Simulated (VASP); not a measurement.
A run of VASP 6.6.1 is set up as follows.

The input INCAR:

```
SYSTEM = GaP
ALGO = Normal ; DIPOL = 0.5 0.5 0.500
EDIFF = 1E-6 ; ENCUT = 400
GGA_COMPAT = .FALSE. ; IDIPOL = 3
ISIF = 2 ; ISMEAR = 0
LASPH = .TRUE. ; LCHARG = .FALSE.
LDIPOL = .TRUE. ; LREAL = .FALSE.
LWAVE = .FALSE. ; NBANDS = 16
NELM = 120 ; NELMDL = -8
PREC = Accurate ; SIGMA = 0.02
```

The input KPOINTS:

```
k-points
0
G
  9 9 1
  0 0 0
```

File POSCAR:

```
GaP
1.0
    3.7330000000      0.0000000000      0.0000000000
   -1.8665000000      3.2328728323      0.0000000000
    0.0000000000      0.0000000000     28.0000000000
Ga P
1 1
Direct
    0.3333333333      0.6666666667      0.5025535714
    0.6666666667      0.3333333333      0.4974464286
```

Potentials or basis: VASP PAW LDA potentials, release 64 (Ga_d, P).

Launch:

```console
$ cat potpaw_LDA.64/Ga_d/POTCAR potpaw_LDA.64/P/POTCAR > POTCAR
$ mpirun -np 1 vasp_std > vasp.out
```

Q: What does it give for the band gap on the k mesh?

A: 2.26 eV.

Q: Predict the largest force.

A: 0.148 eV/Å.

Forces on the atoms (eV/Å):
```
Ga   0.000  0.000  0.148
P    0.000  0.000 -0.148
```

Run time: the LDA single point behind this (2 atoms in its input) needed 40 s of wall time on one MPI rank of Intel Xeon 8481C. The host was shared with other jobs.
